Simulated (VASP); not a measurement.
**InAs3: relaxation of cell and atoms with PBE**

InAs3:

```xyz
4
Lattice="-2.1353 2.1353 4.7697 2.1353 -2.1353 4.7697 2.1353 2.1353 -4.7697" Properties=species:S:1:pos:R:3 pbc="T T T"
In    0.0000    0.0000    0.0000
As    0.0000    0.0000    4.7697
As    2.1353    0.0000    2.3848
As    0.0000    2.1353    2.3848
```

```json
{
  "Program": "VASP 6.6.1",
  "Task": "relaxation of cell and atoms",
  "Functional": "PBE",
  "Potentials or basis": "VASP PAW PBE potentials, release 64 (In_d, As)",
  "Cutoff": "500 eV",
  "k mesh": "16 × 16 × 16",
  "Occupations": "gaussian, width 0.1 eV",
  "Spin": "no spin polarisation",
  "Dipole correction": "no",
  "Further INCAR settings": "ALGO = Normal; EDIFF = 1e-07; IBRION = 2; EDIFFG = -0.01; NSW = 100; ISIF = 3"
}
```

```yaml
Relaxed_volume: 21.79 Å³/atom
Relaxed_cell: a = 6.186 Å, b = 6.186 Å, c = 6.186 Å, α = 142.50°, β = 142.50°, γ = 54.08°
Space_group_after_relaxing_to_0.1_Å: I4/mmm (No. 139)
Energy_gained_by_relaxing: 39.5 meV/atom
Ionic_steps: 13
Pressure_after_relaxing: 0.0 GPa
Band_gap_on_the_k_mesh: zero (bands 14 and 15 overlap by 2.05 eV)
```

Step by step:
```
step  energy change (eV)  largest force (eV/Å)  pressure (GPa)  volume (Å³)
   1              0.0000                0.0000           -1.50        86.99
   2             -0.0262                0.0000            0.48        84.44
   3             -0.0276                0.0000            1.06        83.76
   4             -0.0523                0.0000            1.11        83.82
   5             -0.1123                0.0000            1.74        83.75
   6              0.0022                0.0000            5.98        82.55
   7             -0.1266                0.0000            2.33        83.59
   8             -0.1541                0.0000            0.25        86.41
   9             -0.1556                0.0000           -0.38        87.38
  10             -0.1556                0.0000           -0.32        87.29
  11             -0.1571                0.0000           -0.26        87.37
  12             -0.1577                0.0000           -0.16        87.45
  13             -0.1578                0.0000            0.03        87.16
```

Final structure:
```xyz
4
Lattice="-1.9887 1.9887 5.5100 1.9887 -1.9887 5.5100 1.9887 1.9887 -5.5100" Properties=species:S:1:pos:R:3 pbc="T T T"
In   -1.9887    1.9887    5.5100
As    0.0000    0.0000    5.5100
As    1.9887    0.0000    2.7550
As    0.0000    1.9887    2.7550
```

Levels at points of the mesh, in eV from the Fermi level:
| k point | band 12 | band 13 | band 14 | band 15 | band 16 | band 17 |
| --- | --- | --- | --- | --- | --- | --- |
| (0.00, 0.00, 0.00) | -2.01 | -1.87 | -1.87 | 0.56 | 1.15 | 4.15 |
| (0.50, 0.00, 0.00) | -1.16 | -0.85 | -0.20 | -0.20 | 0.47 | 1.92 |
| (0.50, 0.50, 0.00) | -3.82 | -2.97 | -1.40 | -0.86 | 1.00 | 3.29 |
| (0.50, 0.50, 0.50) | -1.40 | -0.88 | -0.88 | -0.43 | 1.09 | 4.33 |

Run time: 76 min on 1 thread of AMD EPYC 9755 128-Core Processor, with other jobs on the host, peak memory 0.67 GiB.

Caveat: spin-orbit coupling is left out, which moves the levels of the heavy elements.
